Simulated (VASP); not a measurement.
# GaAs (Fm-3m) in VASP: notebook

The runs below take GaAs through single point, relaxation of cell and atoms, with PBE.

Everything below comes from runs of VASP 6.6.1. Logs are shortened: lines on timing, memory, paths and dates and some standing lists are left out, and cuts for length are marked.

## Step 1: The cell of the first run

Symmetry: Fm-3m, No. 225, cubic system. The conventional cell has a = 5.391 Å, b = 5.391 Å, c = 5.391 Å, α = 90.00°, β = 90.00°, γ = 90.00°. Within 3.6 Å of Ga (site symmetry m-3m) lie 6 As at 2.70 Å. As (site symmetry m-3m) has 6 Ga at 2.70 Å within 3.6 Å.

## Step 2: Single point, PBE

INCAR

```
PREC     = Accurate       # precision mode
ENCUT    = 520            # plane-wave cutoff, eV
EDIFF    = 1E-7           # SCF threshold, eV
ISMEAR   = 0              # smearing method
SIGMA    = 0.1            # smearing width, eV
LREAL    = False          # projectors in reciprocal space
LASPH    = True           # aspherical terms in the spheres
NELM     = 60             # most SCF steps
ALGO     = Normal         # electronic algorithm
ISIF     = 2              # what is computed and relaxed
LWAVE    = False          # write WAVECAR
LCHARG   = False          # write CHGCAR
GGA      = PE             # functional
NBANDS   = 16             # bands
```

KPOINTS

```
Automatic mesh
0
Gamma
  18 18 18
```

POSCAR

```
GaAs
1.0
    0.0000000000      2.6956216540      2.6956216540
    2.6956216540      0.0000000000      2.6956216540
    2.6956216540      2.6956216540      0.0000000000
Ga As
1 1
Direct
    0.0000000000      0.0000000000      0.0000000000
    0.5000000000      0.5000000000      0.5000000000
```

Potentials or basis: VASP PAW PBE potentials, release 64 (Ga_d, As).

The run is started by

```bash
cat potpaw_PBE.64/Ga_d/POTCAR potpaw_PBE.64/As/POTCAR > POTCAR
mpirun -np 1 vasp_std > vasp.out
```

OUTCAR:

```text
PREC = Accurate
   ENCUT = 520
   EDIFF = 1E-7
   ISMEAR = 0
   LREAL = False
   LASPH = True
   NELM = 60
   ISIF = 2
   GGA = PE

 ion  position               nearest neighbor table
   1  0.000  0.000  0.000-   2 2.70   2 2.70   2 2.70   2 2.70   2 2.70   2 2.70
   2  0.500  0.500  0.500-   1 2.70   1 2.70   1 2.70   1 2.70   1 2.70   1 2.70

  LATTYP: Found a face centered cubic cell.
 ALAT       =     5.3912433080

  Lattice vectors:

 A1 = (   0.0000000000,   2.6956216540,   2.6956216540)
 A2 = (   2.6956216540,   0.0000000000,   2.6956216540)
 A3 = (   2.6956216540,   2.6956216540,   0.0000000000)

Analysis of symmetry for initial positions (statically):
=====================================================================
 Subroutine PRICEL returns:
 Original cell was already a primitive cell.

 Routine SETGRP: Setting up the symmetry group for a
 face centered cubic supercell.

 Subroutine GETGRP returns: Found 48 space group operations
 (whereof 48 operations were pure point group operations)
 out of a pool of 48 trial point group operations.

The static configuration has the point symmetry O_h .

Analysis of symmetry for dynamics (positions and initial velocities):
=====================================================================
 Subroutine PRICEL returns:
 Original cell was already a primitive cell.

 Routine SETGRP: Setting up the symmetry group for a
 face centered cubic supercell.

 Subroutine GETGRP returns: Found 48 space group operations
 (whereof 48 operations were pure point group operations)
 out of a pool of 48 trial point group operations.

The dynamic configuration has the point symmetry O_h .

 Subroutine INISYM returns: Found 48 space group operations
 (whereof 48 operations are pure point group operations),
 and found     1 'primitive' translations

----------------------------------------------------------------------------------------

                                     Primitive cell

  volume of cell :      39.1748

  direct lattice vectors                    reciprocal lattice vectors
     0.000000000  2.695621654  2.695621654    -0.185485971  0.185485971  0.185485971
     2.695621654  0.000000000  2.695621654     0.185485971 -0.185485971  0.185485971
     2.695621654  2.695621654  0.000000000     0.185485971  0.185485971 -0.185485971

  length of vectors
     3.812184702  3.812184702  3.812184702     0.321271126  0.321271126  0.321271126

  position of ions in fractional coordinates (direct lattice)
     0.000000000  0.000000000  0.000000000
     0.500000000  0.500000000  0.500000000

  ion indices of the primitive-cell ions
   primitive index   ion index
                 1           1
                 2           2

----------------------------------------------------------------------------------------

 KPOINTS: Automatic mesh

Automatic generation of k-mesh.
 Grid dimensions read from file:
 generate k-points for:   18   18   18

 Generating k-lattice:

  Cartesian coordinates                     Fractional coordinates (reciprocal lattice)
    -0.010304776  0.010304776  0.010304776     0.055555556  0.000000000  0.000000000
     0.010304776 -0.010304776  0.010304776     0.000000000  0.055555556  0.000000000
     0.010304776  0.010304776 -0.010304776     0.000000000  0.000000000  0.055555556

  Length of vectors
     0.017848396  0.017848396  0.017848396

  Shift w.r.t. Gamma in fractional coordinates (k-lattice)
     0.000000000  0.000000000  0.000000000

 Subroutine IBZKPT returns following result:
 ===========================================

 Found    195 irreducible k-points:

 Following reciprocal coordinates:
            Coordinates               Weight
  0.000000  0.000000  0.000000      1.000000
  0.055556  0.000000  0.000000      8.000000
  0.111111  0.000000  0.000000      8.000000
  0.166667  0.000000  0.000000      8.000000
  0.222222  0.000000  0.000000      8.000000
  0.277778  0.000000  0.000000      8.000000
[... 16 lines left out ...]
 -0.277778  0.055556  0.000000     24.000000
 -0.222222  0.055556  0.000000     24.000000
 [... further k-points ...]
   k-points           NKPTS =    195   k-points in BZ     NKDIM =    195   number of bands    NBANDS=     16
   number of dos      NEDOS =    301   number of ions     NIONS =      2
   total plane-waves  NPLWV =  21952
   dimension x,y,z NGX =    28 NGY =   28 NGZ =   28
   dimension x,y,z NGXF=    56 NGYF=   56 NGZF=   56
   ions per type =               1   1
   NGX,Y,Z   is equivalent  to a cutoff of  12.21, 12.21, 12.21 a.u.
   NGXF,Y,Z  is equivalent  to a cutoff of  24.42, 24.42, 24.42 a.u.
 SYSTEM =  unknown system
   PREC   = accura    normal or accurate (medium, high low for compatibility)
   ISTART =      0    job   : 0-new  1-cont  2-samecut
   ICHARG =      2    charge: 1-file 2-atom 10-const
   ISPIN  =      1    spin polarized calculation?
   LNONCOLLINEAR =      F non collinear calculations
   LSORBIT =      F    spin-orbit coupling
   LASPH  =      T    aspherical Exc in radial PAW
   ENCUT  =  520.0 eV  38.22 Ry    6.18 a.u.   7.09  7.09  7.09*2*pi/ulx,y,z
   NELM   =     60;   NELMIN=  2; NELMDL= -5     # of ELM steps
   EDIFF  = 0.1E-06   stopping-criterion for ELM
   LREAL  =      F    real-space projection
   EDIFFG = 0.1E-05   stopping-criterion for IOM
   NSW    =      0    number of steps for IOM
   IBRION =     -1    ionic relax: 0-MD 1-quasi-New 2-CG
   NFREE  =      0    steps in history (QN), initial steepest desc. (CG)
   ISIF   =      2    stress and relaxation
   ISYM   =      2    0-nonsym 1-usesym 2-fastsym
   POTIM  = 0.5000    time-step for ionic-motion
   TEBEG  =    0.0;   TEEND  =   0.0 temperature during run
   PSTRESS=    0.0 pullay stress
   NELECT =      18.0000    total number of electrons
   NUPDOWN=      -1.0000    fix difference up-down
   EMIN   =  10.00;   EMAX   =-10.00  energy-range for DOS
   EFERMI =   0.00;   METHOD = LEGACY
   ISMEAR =     0;   SIGMA  =   0.10  broadening in eV -4-tet -1-fermi 0-gaus
   EFERMI_NEDOS =   21; number of points for ismear=-14 and -15
   IALGO  =     38    algorithm
   IMIX   =      4    mixing-type and parameters
     AMIX     =   0.40;   BMIX     =  1.00
     AMIX_MAG =   1.60;   BMIX_MAG =  1.00
  volume/ion in A,a.u.               =      19.59       132.18
  Fermi-wavevector in a.u.,A,eV,Ry     =   1.263272  2.387237 21.712927  1.595855
  Thomas-Fermi vector in A             =   2.396637
   LORBIT       =      0    0 simple, 1 ext, 2 COOP (PROOUT), +10 PAW based schemes
   GGA     = PE    functional components
   LHFCALC =     F    Hartree Fock is set to
   AEXX    =    0.0000 exact exchange contribution
   IVDW    =     0    specifies the selected vdW correction
   LEPSILON=     F    determine dielectric tensor
   LRPA    =     F    only Hartree local field effects (RPA)
 non-spin polarized calculation
 Gauss-broadening in eV      SIGMA  =   0.10
  energy-cutoff  :      520.00
  volume of cell :       39.17
 maximum number of plane-waves:      1067
   NGX = 15   NGY = 15   NGZ = 15

 number of electron      17.9999998 magnetization

 Free energy of the ion-electron system (eV)
  ---------------------------------------------------
  ext. energy  EPLUGINS =         0.00000000
  ---------------------------------------------------
  free energy    TOTEN  =        -7.63182783 eV

  energy without entropy =       -7.62536376  energy(sigma->0) =       -7.62859579

 E-fermi :   5.2054     XC(G=0): -10.6025

 val. band max:        5.1918219805   @ k =  -0.3333   0.1667   0.0000
 cond. band min:       5.2070012463   @ k =   0.1667   0.0556   0.0000
 fundamental gap:      0.0151792657
 Fermi energy:         5.2053807582

 k-point     1 :       0.0000    0.0000    0.0000
  band No.  band energies     occupation
      1      -9.5352      2.00000
      2      -9.5352      2.00000
      3      -9.5156      2.00000
      4      -9.5156      2.00000
      5      -9.5156      2.00000
      6      -7.8648      2.00000
[... 8 lines left out ...]
     15      12.8188      0.00000
     16      12.8188      0.00000

 k-point     2 :       0.0556    0.0000    0.0000
  band No.  band energies     occupation
      1      -9.5359      2.00000
      2      -9.5359      2.00000
      3      -9.5157      2.00000
      4      -9.5150      2.00000
      5      -9.5150      2.00000
      6      -7.8238      2.00000
[... 8 lines left out ...]
     15      12.7406      0.00000
     16      12.9016      0.00000

 k-point     3 :       0.1111    0.0000    0.0000
  band No.  band energies     occupation
      1      -9.5381      2.00000
      2      -9.5381      2.00000
      3      -9.5160      2.00000
      4      -9.5128      2.00000
      5      -9.5128      2.00000
      6      -7.7015      2.00000
[... 8 lines left out ...]
     15      12.9856      0.00000
     16      12.9856      0.00000

 k-point     4 :       0.1667    0.0000    0.0000
  band No.  band energies     occupation
      1      -9.5418      2.00000
      2      -9.5418      2.00000
      3      -9.5166      2.00000
      4      -9.5091      2.00000
      5      -9.5091      2.00000
      6      -7.4999      2.00000
[... 8 lines left out ...]
     15      13.4308      0.00000
     16      13.4308      0.00000
[... 324 lines left out ...]
 k-point    22 :      -0.3333    0.0556    0.0000
  band No.  band energies     occupation
      1      -9.5603      2.00000
      2      -9.5593      2.00000
      3      -9.5200      2.00000
      4      -9.4935      2.00000
      5      -9.4917      2.00000
      6      -6.3193      2.00000
[... 8 lines left out ...]
     15      15.4805      0.00000
     16      17.0366      0.00000

 k-point    23 :      -0.2778    0.0556    0.0000
  band No.  band energies     occupation
      1      -9.5562      2.00000
      2      -9.5536      2.00000
      3      -9.5189      2.00000
      4      -9.4985      2.00000
      5      -9.4960      2.00000
      6      -6.7188      2.00000
[... 8 lines left out ...]
     15      14.5995      0.00000
     16      16.0466      0.00000

 k-point    24 :      -0.2222    0.0556    0.0000
  band No.  band energies     occupation
      1      -9.5513      2.00000
      2      -9.5476      2.00000
      3      -9.5178      2.00000
      4      -9.5037      2.00000
      5      -9.5010      2.00000
      6      -7.0794      2.00000
[... 8 lines left out ...]
     15      13.8611      0.00000
     16      15.1585      0.00000

 [... further k-points ...]
[... 5 lines left out ...]
  --------------------------------------------------------------------------------------
  -------------------------------------------------------------------------------------
  Total        0.0444506      0.0444506      0.0444506     -0.0000000      0.0000000     -0.0000000
  in kB        1.8179474      1.8179474      1.8179474     -0.0000000      0.0000000     -0.0000000
  external PRESSURE =       1.8179474 kB  Pullay stress =       0.0000000 kB

 VOLUME and BASIS-vectors are now :
 -----------------------------------------------------------------------------
  energy-cutoff  :      520.00
  volume of cell :       39.17
      direct lattice vectors                 reciprocal lattice vectors
     0.000000000  2.695621654  2.695621654    -0.185485971  0.185485971  0.185485971
     2.695621654  0.000000000  2.695621654     0.185485971 -0.185485971  0.185485971
     2.695621654  2.695621654  0.000000000     0.185485971  0.185485971 -0.185485971

 POSITION                                       TOTAL-FORCE (eV/Angst)
 -----------------------------------------------------------------------------------
      0.00000      0.00000      0.00000        -0.000000      0.000000     -0.000000
      2.69562      2.69562      2.69562         0.000000     -0.000000      0.000000
 -----------------------------------------------------------------------------------
    total drift:                               -0.000000      0.000000      0.000000

  FREE ENERGIE OF THE ION-ELECTRON SYSTEM (eV)
  ---------------------------------------------------
  free  energy   TOTEN  =        -7.6318278257 eV

  energy  without entropy=       -7.6253637575  energy(sigma->0) =       -7.62859579
```

Run time: 63 s. Hardware: 1 thread of Intel Xeon Platinum 8488C (Sapphire Rapids), shared host; peak memory 0.25 GiB.

What came out:

```yaml
Free_energy: -7.6318 eV
Pressure: 0.2 GPa
Band_gap_on_the_k_mesh: zero (bands 9 and 10 overlap by 3.13 eV)
```

## Step 3: Relaxation of cell and atoms, PBE

INCAR

```
SYSTEM = GaAs
ALGO = Normal
EDIFF = 1E-6
EDIFFG = -0.01
ENCUT = 600
GGA = PE
IBRION = 2
ISIF = 3
ISMEAR = 0
LASPH = .TRUE.
LCHARG = .FALSE.
LREAL = .FALSE.
LWAVE = .FALSE.
NELM = 100
NSW = 100
PREC = Accurate
SIGMA = 0.1
```

KPOINTS

```
k-points
0
G
  18 18 18
  0 0 0
```

POSCAR

```
GaAs
1.0
    0.0000000000      2.6967917650      2.6967917650
    2.6967917650      0.0000000000      2.6967917650
    2.6967917650      2.6967917650      0.0000000000
Ga As
1 1
Direct
    0.0000000000      0.0000000000      0.0000000000
    0.5000000000      0.5000000000      0.5000000000
```

Potentials or basis: VASP PAW PBE potentials, release 64 (Ga_d, As).

The run is started by

```bash
cat potpaw_PBE.64/Ga_d/POTCAR potpaw_PBE.64/As/POTCAR > POTCAR
mpirun -np 1 vasp_std > vasp.out
```

It took 70 s on 1 thread of Intel Xeon Platinum 8488C (Sapphire Rapids), shared host; peak memory 0.27 GiB.

It converged, with:

* Free energy: -7.6317 eV
* Pressure after relaxing: 0.1 GPa
* Band gap on the k mesh: zero (bands 9 and 10 overlap by 3.13 eV)

Final structure:
```
Ga As
1.0
     0.00000    2.69679    2.69679
     2.69679    0.00000    2.69679
     2.69679    2.69679    0.00000
Ga As
1 1
Direct
  0.00000 0.00000 0.00000
  0.50000 0.50000 0.50000
```

Levels at points of the mesh, in eV from the Fermi level:
```
           k point  band 5  band 6  band 7  band 8  band 9  band 10  band 11  band 12  band 13
(0.00, 0.00, 0.00)  -14.72  -13.06   -0.12    0.06    0.06     0.06     7.33     7.33     7.33
(0.50, 0.00, 0.00)  -14.69  -10.81   -7.54    0.25    0.25     2.68     2.99     2.99     4.21
(0.50, 0.50, 0.00)  -14.68   -9.96   -5.43   -3.60   -2.50    -2.50     3.65    10.00    10.00
```

Caveat: the relaxation stopped at its first step, so nothing moved.
